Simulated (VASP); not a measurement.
## As3P: single point with PBE+D3(BJ)

The system is As3P, a sheet with vacuum.

```
P As
1.0
     3.49516    0.00000    0.00000
    -1.74758    3.02690    0.00000
     0.00000    0.00000   36.98688
P As
1 3
Direct
  0.00000 0.00000 0.18140
  0.33333 0.66667 0.21673
  0.33333 0.66667 0.32167
  0.00000 0.00000 0.36005
```

```json
{
  "Program": "VASP 6.6.1",
  "Task": "single point",
  "Functional": "PBE",
  "Dispersion": "D3(BJ)",
  "Potentials or basis": "VASP PAW PBE potentials, release 64 (P, As_d)",
  "Cutoff": "400 eV",
  "k mesh": "12 × 12 × 1",
  "Occupations": "gaussian, width 0.02 eV",
  "Spin": "no spin polarisation",
  "Dipole correction": "yes",
  "Further INCAR settings": "ALGO = Normal; EDIFF = 1e-06; NBANDS = 33; NELMDL = -8"
}
```

```
Largest force              : 0.025 eV/Å
Band gap on the k mesh     : 1.03 eV (least direct gap 1.71 eV)
Dispersion energy per atom : -0.252 eV
```

Forces in eV/Å, atoms in the order of the input:
```
P    0.000  0.000  0.023
As   0.000  0.000 -0.024
As   0.000  0.000 -0.024
As   0.000  0.000  0.025
```

Levels at points of the mesh, in eV from the valence-band top:
```csv
k point,band 23,band 24,band 25,band 26,band 27,band 28
"(0.00, 0.00, 0.00)",-0.47,0.00,0.00,1.86,2.40,3.04
"(0.50, 0.00, 0.00)",-2.24,-2.09,-1.80,1.39,1.85,2.33
```

It took 5.5 min on 1 thread of AMD EPYC 7R13 Processor (Zen 3), with other jobs on the host, peak memory 0.41 GiB.
